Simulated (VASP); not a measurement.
A run of VASP 6.6.1 is set up as follows.

The input INCAR:

```
SYSTEM = GaN
PREC = Accurate ; ENCUT = 520
EDIFF = 1E-7 ; ISMEAR = 0
SIGMA = 0.05 ; LREAL = .False.
LASPH = .True. ; NELM = 60
ALGO = Normal ; ISIF = 2
LWAVE = .False. ; LCHARG = .False.
GGA = PE ; NBANDS = 26
```

KPOINTS

```
Automatic mesh
0
Gamma
  12 12 6
  0 0 0
```

File POSCAR:

```
GaN
1.0
    3.2184289119      0.0000000000      0.0000000000
   -1.6092144560      2.7872411979      0.0000000000
    0.0000000000      0.0000000000      5.2430304311
Ga N
2 2
Direct
    0.3333333333      0.6666666667      0.9800587476
    0.6666666667      0.3333333333      0.5182046258
    0.3333333333      0.6666666667      0.3741545880
    0.6666666667      0.3333333333      0.8775820386
```

Potentials or basis: VASP PAW PBE potentials, release 64 (Ga_d, N).

The run is started by

```sh
$ cat potpaw_PBE.64/Ga_d/POTCAR potpaw_PBE.64/N/POTCAR > POTCAR
$ mpirun -np 1 vasp_std > vasp.out
```

(1) Estimate the band gap on the k mesh.

(2) What does it give for the largest force?

(3) What does it give for the pressure?

Results:

(1) 1.28 eV, direct.

(2) 2.931 eV/Å.

(3) 1.3 GPa.

Caveat: the cell differs from its parent crystal (mode 6 (319.1 1/cm) frozen in, largest displacement -0.100 Å); forces of over 1 eV/Å act on the atoms, so gaps and moduli don't describe the material at rest.

Cost: the PBE single point behind this (4 atoms in its input) took 2.9 min of wall time on one MPI rank of AMD EPYC 7R13. The host was shared, so the time is rough.
